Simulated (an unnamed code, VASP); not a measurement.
Two plane-wave programs on Si

INCAR

```
PREC = Accurate
ENCUT = 520
EDIFF = 1E-6
ISMEAR = 0
SIGMA = 0.1
LREAL = F
LASPH = T
NELM = 60
ALGO = Normal
ISIF = 2
LWAVE = F
LCHARG = F
GGA = PE
NBANDS = 26
```

Contents of KPOINTS:

```
Automatic mesh
0
Gamma
  6 6 2
```

File POSCAR:

```
Si
1.0
    4.7124389900      0.0000000000      0.0000000000
   -2.3562195000      4.0810918800      0.0000000000
    0.0000000000      0.0000000000      8.3280875300
Si
8
Direct
    0.0000000000      0.0000000000      0.2500000000
    0.0000000000      0.0000000000      0.7500000000
    0.3333333300      0.6666666700      0.5823399400
    0.6666666700      0.3333333300      0.0823399400
    0.6666666700      0.3333333300      0.4176600600
    0.3333333300      0.6666666700      0.9176600600
    0.3333333300      0.6666666700      0.2500000000
    0.6666666700      0.3333333300      0.7500000000
```

Input for the unnamed code:

```yaml
crystal:
  lattice:
    - [4.71243899, 0.0, 0.0]
    - [-2.3562195, 4.08109188, 0.0]
    - [0.0, 0.0, 8.32808753]
  atoms:
    - { symbol: Si, position: [0.0, 0.0, 0.25] }
    - { symbol: Si, position: [0.0, 0.0, 0.75] }
    - { symbol: Si, position: [0.33333333, 0.66666667, 0.58233994] }
    - { symbol: Si, position: [0.66666667, 0.33333333, 0.08233994] }
    - { symbol: Si, position: [0.66666667, 0.33333333, 0.41766006] }
    - { symbol: Si, position: [0.33333333, 0.66666667, 0.91766006] }
    - { symbol: Si, position: [0.33333333, 0.66666667, 0.25] }
    - { symbol: Si, position: [0.66666667, 0.33333333, 0.75] }
basis:
  ecutwfc: 420
kpoints:
  mp_grid: { grid: [6, 6, 2] }
hamiltonian:
  xc: pbe
scf:
  occupations: { method: gaussian, width: 0.1 }
  lower_state_search: "off"
output:
  forces: true
  stress: true
  eigenvalues: true
```

Alike in both runs: task single point; functional PBE; k mesh 6 × 6 × 2; occupations gaussian, width 0.1 eV; no spin polarisation.

|  | VASP | unnamed code |
| --- | --- | --- |
| version | VASP 6.6.1 | unnamed code |
| potentials or method | VASP PAW PBE potentials, release 64 (Si) | scalar-relativistic, plane waves, PAW |
| plane-wave cutoff (eV) | 520 | 420 |
| valence electrons in the cell | 32 | 32 |

VASP gave:

```
gap on the k mesh at the Fermi level (eV)                     : none
pressure (GPa)                                                : -12.3
traceless stress, the component that is largest in VASP (GPa) : 1.90
rms of the force components (eV/Å)                            : 0.053
```

What did the unnamed code give for the same quantities?

gap on the k mesh at the Fermi level (eV): none; pressure (GPa): -12.3; traceless stress, the component that is largest in VASP (GPa): 1.91; rms of the force components (eV/Å): 0.053.

Atom by atom the forces differ by 0.000 eV/Å (rms over components). A gap of «none» marks a metal or a gap that the smearing closes.

The k mesh is coarse, so the values compare programs but aren't converged.

How long it took:

|  | unnamed code | VASP |
| --- | --- | --- |
| wall time | 2.6 s | not given |
| run on | 1 thread | 1 core |
| processor | Arm Neoverse V2 | AMD EPYC 9R45 (Zen 5) |
| launch command | `dft run input.yaml --threads 1 --pin off --max-ram 2560MiB --backend cpu --events-out ev --progress --plain --runs-dir out` | `mpirun -np 1 vasp_std > vasp.out` |

Each time is that of a single run on a host shared with other jobs, which can slow it. A time includes anything else that the run computed. The unnamed code was a development build. These times show the scale of the cost.
